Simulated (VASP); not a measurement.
Co: single point with LDA

Co:

```
Co
1.0
    -1.33111    1.33111    1.33111
     1.33111   -1.33111    1.33111
     1.33111    1.33111   -1.33111
Co
1
Direct
  0.00000 0.00000 0.00000
```

This isn't the form of Co at room conditions, which is hcp.

```
Program                : VASP 6.6.1
Task                   : single point
Functional             : LDA
Potentials or basis    : VASP PAW LDA potentials, release 64 (Co_sv)
Cutoff                 : 690 eV
k mesh                 : 18 × 18 × 18
Occupations            : fermi-dirac, width 0.1 eV
Spin                   : no spin polarisation
Dipole correction      : no
Further INCAR settings : ALGO = Normal; EDIFF = 1e-06; NBANDS = 14
```

| Item | Value |
| --- | --- |
| Pressure | 12.3 GPa |
| Band gap on the k mesh | zero (an odd number of electrons rules out a gap without spin polarisation) |

Levels at points of the mesh, in eV from the Fermi level:
```tsv
k point	band 5	band 6	band 7	band 8	band 9	band 10	band 11	band 12	band 13	band 14
(0.00, 0.00, 0.00)	-9.70	-2.19	-2.19	-2.19	-0.33	-0.33	27.03	27.03	27.03	33.48
(0.50, 0.00, 0.00)	-5.41	-3.54	-0.37	-0.08	0.32	1.07	8.76	20.03	22.62	26.20
(0.50, 0.50, 0.50)	-5.12	-5.12	0.74	0.74	0.74	11.00	11.00	11.00	17.74	17.74
```

Wall time 56 s on 1 thread of AMD EPYC 7571, with other jobs on the host, peak memory 0.11 GiB.

Caveat: the cell stands under pressure; the run has no spin polarisation. Spin polarisation is off, so any magnetic state and its effect on volume and gap are missing.
